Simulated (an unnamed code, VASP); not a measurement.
Ta7Si12 in VASP and in the unnamed code

```
Ta Si
1.0
     4.80564    0.00000    0.00000
     0.00000    6.59717    0.00000
     0.00000    0.00000   23.32361
Ta Si
7 12
Direct
  0.00000 0.66667 0.32156
  0.75000 0.00000 0.41078
  0.25000 0.33333 0.41078
  0.50000 0.66667 0.50000
  0.25000 0.00000 0.58922
  0.75000 0.33333 0.58922
  0.00000 0.66667 0.67844
  0.26163 0.00000 0.34992
  0.73837 0.33333 0.34992
  0.50000 0.66667 0.37828
  0.00000 0.66667 0.44329
  0.76163 0.33333 0.47164
  0.23837 0.00000 0.47164
  0.76163 0.00000 0.52836
  0.23837 0.33333 0.52836
  0.00000 0.66667 0.55671
  0.50000 0.66667 0.62172
  0.26163 0.33333 0.65008
  0.73837 0.00000 0.65008
```

Alike in both runs: task single point; functional PBE; k mesh 7 × 6 × 1; occupations gaussian, width 0.1 eV; no spin polarisation.

|  | VASP | unnamed code |
| --- | --- | --- |
| version | VASP 6.6.1 | unnamed code |
| potentials or method | VASP PAW PBE potentials, release 64 (Ta_pv, Si) | scalar-relativistic, plane waves, PAW |
| plane-wave cutoff (eV) | 520 | 420 |
| valence electrons in the cell | 125 | 139 |

|  | VASP | unnamed code | unnamed code less VASP |
| --- | --- | --- | --- |
| gap on the k mesh at the Fermi level (eV) | none | none | - |
| rms of the force components (eV/Å) | 0.722 | 0.722 | +0.0006 |
| work function, face that differs most (eV) | 3.42 | 3.42 | -0.002 |

A gap of «none» marks a metal or a gap that the smearing closes. VASP's potentials hold 125 valence electrons a cell and the unnamed code's 139, so a difference there can come from the potentials and not from the codes. The unnamed code's warnings: xc potential rough in thin density.

Spin-orbit coupling is off throughout.

Cost of the runs:

|  | VASP | unnamed code |
| --- | --- | --- |
| wall time | not given | 83 s |
| run on | 1 core | 2 threads |
| processor | AMD EPYC 9R45 (Zen 5) | Intel Xeon Platinum 8488C (Sapphire Rapids) |
| launch command | `mpirun -np 1 vasp_std > vasp.out` | `dft run input.yaml --threads 2 --pin off --max-ram 5120MiB --backend cpu --events-out ev --progress --plain --runs-dir out` |

Each time is that of a single run on a shared host, so it is rough. A time includes anything else that the run computed. The unnamed code was a development build.
